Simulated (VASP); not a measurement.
A run of VASP 6.6.1 is set up as follows.

Contents of INCAR:

```
PREC     = Accurate       # precision mode
ENCUT    = 500            # plane-wave cutoff, eV
EDIFF    = 1E-6           # SCF threshold, eV
ISMEAR   = -1             # smearing method
SIGMA    = 0.05           # smearing width, eV
LREAL    = F              # projectors in reciprocal space
LASPH    = T              # aspherical terms in the spheres
NELM     = 120            # most SCF steps
ALGO     = Normal         # electronic algorithm
ISIF     = 2              # what is computed and relaxed
LWAVE    = F              # write WAVECAR
LCHARG   = F              # write CHGCAR
GGA      = PE             # functional
NBANDS   = 36             # bands
GGA_COMPAT= F
```

Contents of KPOINTS:

```
regular mesh
0
Gamma
  7 7 7
```

Contents of POSCAR:

```
ZnSiP2
1.0
   -2.7089155529      2.7089155529      5.2688113371
    2.7089155529     -2.7089155529      5.2688113371
    2.7089155529      2.7089155529     -5.2688113371
Zn P Si
2 4 2
Direct
    0.7500000000      0.2500000000      0.5000000000
    0.0000000000      0.0000000000      0.0000000000
    0.1422489026      0.6250000000      0.0172489026
    0.6077510974      0.1250000000      0.9827510974
    0.8750000000      0.8577510974      0.4827510974
    0.3750000000      0.3922489026      0.5172489026
    0.2500000000      0.7500000000      0.5000000000
    0.5000000000      0.5000000000      0.0000000000
```

Potentials or basis: VASP PAW PBE potentials, release 64 (Zn, P, Si).

Command:

```console
$ cat potpaw_PBE.64/Zn/POTCAR potpaw_PBE.64/P/POTCAR potpaw_PBE.64/Si/POTCAR > POTCAR
$ mpirun -np 1 vasp_std > vasp.out
```

(1) What does it give for the largest force?

(2) What does it give for the band gap on the k mesh?

Answers

(1) 0.032 eV/Å.

(2) 1.36 eV.

Caveat: an odd mesh through Γ misses points on the zone boundary, where band edges can lie.

Timing: the PBE single point behind this (8 atoms in its input) took 2.2 min (wall time) on one MPI rank of Intel Xeon 6975P-C (Granite Rapids). The host was shared, so the time is rough.
